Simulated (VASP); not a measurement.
Set up this calculation in VASP 6.6.1, as the native input.

* Task: relaxation of cell and atoms
* Functional: PBE
* Potentials or basis: VASP PAW PBE potentials, release 64 (Fe, Cl, Sr_sv)
* Cutoff: 600 eV
* k mesh: 5 × 5 × 5
* Occupations: fermi-dirac, width 0.1 eV
* Spin: no spin polarisation
* Dipole correction: no
* Further INCAR settings: ALGO = Normal; EDIFF = 1e-06; IBRION = 2; EDIFFG = -0.01; NSW = 60; ISIF = 3

The structure of Sr2FeCl lies in POSCAR:

```
Sr2FeCl
1.0
    1.9567720000      3.3892220000      0.0000000000
   -1.9567720000      3.3892220000      0.0000000000
    0.0000000000     -2.2594820000      7.0105840000
Fe Cl Sr
1 1 2
Direct
    0.5000000000      0.5000000000      0.5000000000
    0.0000000000      0.0000000000      0.0000000000
    0.2308000000      0.2308000000      0.6924000000
    0.7692000000      0.7692000000      0.3076000000
```

These files were run (other wordings do the same):

INCAR

```
PREC = Accurate
ENCUT = 600
EDIFF = 1E-6
ISMEAR = -1
SIGMA = 0.1
LREAL = False
LASPH = True
NELM = 60
ALGO = Normal
ISIF = 3
LWAVE = False
LCHARG = False
GGA = PE
IBRION = 2
NSW = 60
EDIFFG = -0.01
```

KPOINTS

```
regular mesh
0
Gamma
  5 5 5
```

Potentials or basis: VASP PAW PBE potentials, release 64 (Fe, Cl, Sr_sv).

Command:

```console
$ cat potpaw_PBE.64/Fe/POTCAR potpaw_PBE.64/Cl/POTCAR potpaw_PBE.64/Sr_sv/POTCAR > POTCAR
$ mpirun -np 1 vasp_std > vasp.out
```

It gave:

```yaml
Relaxed_volume: 28.66 Å³/atom
Relaxed_cell: a = 4.011 Å, b = 4.011 Å, c = 8.547 Å, α = 103.57°, β = 103.57°, γ = 60.00°
Space_group_after_relaxing_to_0.05_Å: R-3m (No. 166)
Energy_gained_by_relaxing: 438.1 meV/atom
Ionic_steps: 11
Pressure_after_relaxing: 0.0 GPa
```

Caveat: the k points lie up to 0.37 Å⁻¹ apart in the final cell; the volume moved by over 15 % at a fixed basis, so the end points are rough; an odd number of electrons without spin polarisation forces a metal; a magnetic or distorted state may lie lower; the run has no spin polarisation.

It took 4 min on 1 thread of Intel(R) Xeon(R) 6975P-C (Granite Rapids), with other jobs on the host, peak memory 0.27 GiB.
